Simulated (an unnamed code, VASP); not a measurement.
# Two plane-wave programs on HC20

INCAR

```
SYSTEM = HC20
ALGO     = Fast           ! electronic algorithm
DIPOL    = 0.5 0.5 0.305
EDIFF    = 1E-6           ! SCF threshold, eV
ENCUT    = 520            ! plane-wave cutoff, eV
GGA      = PE             ! functional
IDIPOL   = 3            
ISIF     = 2              ! what is computed and relaxed
ISMEAR   = 0              ! smearing method
IVDW     = 12             ! dispersion correction
LASPH    = .True.         ! aspherical terms in the spheres
LCHARG   = .False.        ! write CHGCAR
LDIPOL   = .True.       
LREAL    = Auto         
LWAVE    = .False.        ! write WAVECAR
NBANDS   = 56             ! bands
NELM     = 60             ! most SCF steps
PREC     = Accurate       ! precision mode
SIGMA    = 0.1            ! smearing width, eV
```

The input KPOINTS:

```
k-points
0
Gamma
  6 4 1
  0 0 0
```

Contents of POSCAR:

```
HC20
1.0
    4.9292027291      0.0000000000      0.0000000000
    0.0000000000      6.8054113579      0.0000000000
    0.0000000000      0.0000000000     22.2346643469
C H
20 1
Direct
    0.3122885183      0.2500141188      0.1798992752
    0.8122885183      0.2500141188      0.1798992752
    0.0622635010      0.2500141188      0.2119095571
    0.5622635010      0.2500141188      0.2119095571
    0.1871989222      0.7499858812      0.2279080302
    0.6871989222      0.7499858812      0.2279080302
    0.4371739048      0.7499858812      0.2599183120
    0.9371739048      0.7499858812      0.2599183120
    0.0621093260      0.2500141188      0.2759167852
    0.5621093260      0.2500141188      0.2759167852
    0.3120409925      0.2500133946      0.3071026518
    0.8120409925      0.2500133946      0.3071026518
    0.4371093881      0.7499905632      0.3309339292
    0.9371093881      0.7499905632      0.3309339292
    0.1866551682      0.7499900467      0.3565506911
    0.6866551682      0.7499900467      0.3565506911
    0.3119519864      0.2500147752      0.3740490919
    0.8119519864      0.2500147752      0.3740490919
    0.0621664184      0.2500173699      0.4018349100
    0.5621664184      0.2500173699      0.4018349100
    0.3954997517      0.4166840366      0.5502518120
```

Input for the unnamed code:

```yaml
crystal:
  lattice:
    - [4.9292027291, 0.0, 0.0]
    - [0.0, 6.8054113579, 0.0]
    - [0.0, 0.0, 22.2346643469]
  atoms:
    - { symbol: C, position: [0.3122885183, 0.2500141188, 0.1798992752] }
    - { symbol: C, position: [0.8122885183, 0.2500141188, 0.1798992752] }
    - { symbol: C, position: [0.062263501, 0.2500141188, 0.2119095571] }
    - { symbol: C, position: [0.562263501, 0.2500141188, 0.2119095571] }
    - { symbol: C, position: [0.1871989222, 0.7499858812, 0.2279080302] }
    - { symbol: C, position: [0.6871989222, 0.7499858812, 0.2279080302] }
    - { symbol: C, position: [0.4371739048, 0.7499858812, 0.259918312] }
    - { symbol: C, position: [0.9371739048, 0.7499858812, 0.259918312] }
    - { symbol: C, position: [0.062109326, 0.2500141188, 0.2759167852] }
    - { symbol: C, position: [0.562109326, 0.2500141188, 0.2759167852] }
    - { symbol: C, position: [0.3120409925, 0.2500133946, 0.3071026518] }
    - { symbol: C, position: [0.8120409925, 0.2500133946, 0.3071026518] }
    - { symbol: C, position: [0.4371093881, 0.7499905632, 0.3309339292] }
    - { symbol: C, position: [0.9371093881, 0.7499905632, 0.3309339292] }
    - { symbol: C, position: [0.1866551682, 0.7499900467, 0.3565506911] }
    - { symbol: C, position: [0.6866551682, 0.7499900467, 0.3565506911] }
    - { symbol: C, position: [0.3119519864, 0.2500147752, 0.3740490919] }
    - { symbol: C, position: [0.8119519864, 0.2500147752, 0.3740490919] }
    - { symbol: C, position: [0.0621664184, 0.2500173699, 0.40183491] }
    - { symbol: C, position: [0.5621664184, 0.2500173699, 0.40183491] }
    - { symbol: H, position: [0.3954997517, 0.4166840366, 0.550251812] }
basis:
  ecutwfc: 420
kpoints:
  mp_grid: { grid: [6, 4, 1] }
hamiltonian:
  xc: pbe
  pseudopotentials: { kind: paw, paw: { folder: soft_1 } }
  dispersion: d3bj
scf:
  occupations: { method: gaussian, width: 0.1 }
output:
  forces: true
  eigenvalues: true
efield:
  axis: 3
  dipole_correction: true
  ramp_width: 0.04
```

Alike in both runs: task single point; functional PBE; dispersion D3(BJ); k mesh 6 × 4 × 1; occupations gaussian, width 0.1 eV; no spin polarisation.

```csv
,VASP,unnamed code
version,VASP 6.6.1,unnamed code
potentials or method,"VASP PAW PBE potentials, release 64 (C, H)","scalar-relativistic, plane waves, PAW"
plane-wave cutoff (eV),520,420
valence electrons in the cell,81,81
```

The unnamed code gave:

* gap on the k mesh at the Fermi level (eV): none
* rms of the force components (eV/Å): 1.109

**Question.** Which values does VASP return?

**Answer.** gap on the k mesh at the Fermi level (eV): none; rms of the force components (eV/Å): 1.101.

Atom by atom the forces differ by 0.013 eV/Å (rms over components). A gap of «none» marks a metal or a gap that the smearing closes. The unnamed code's warnings: vacuum below fermi.

Cost of the runs:

|  | unnamed code | VASP |
| --- | --- | --- |
| wall time | 47 s | not given |
| run on | 4 threads | 1 core |
| processor | Arm Neoverse N1 | virtual AMD Turin |
| launch command | `dft run input.yaml --threads 4 --pin off --max-ram 12288MiB --backend cpu --events-out ev --progress --plain --runs-dir out` | `mpirun -np 1 vasp_std > vasp.out` |

Each time is that of a single run on a host shared with other jobs, which can slow it. A time includes anything else that the run computed. The unnamed code was a development build. These times show the scale of the cost.
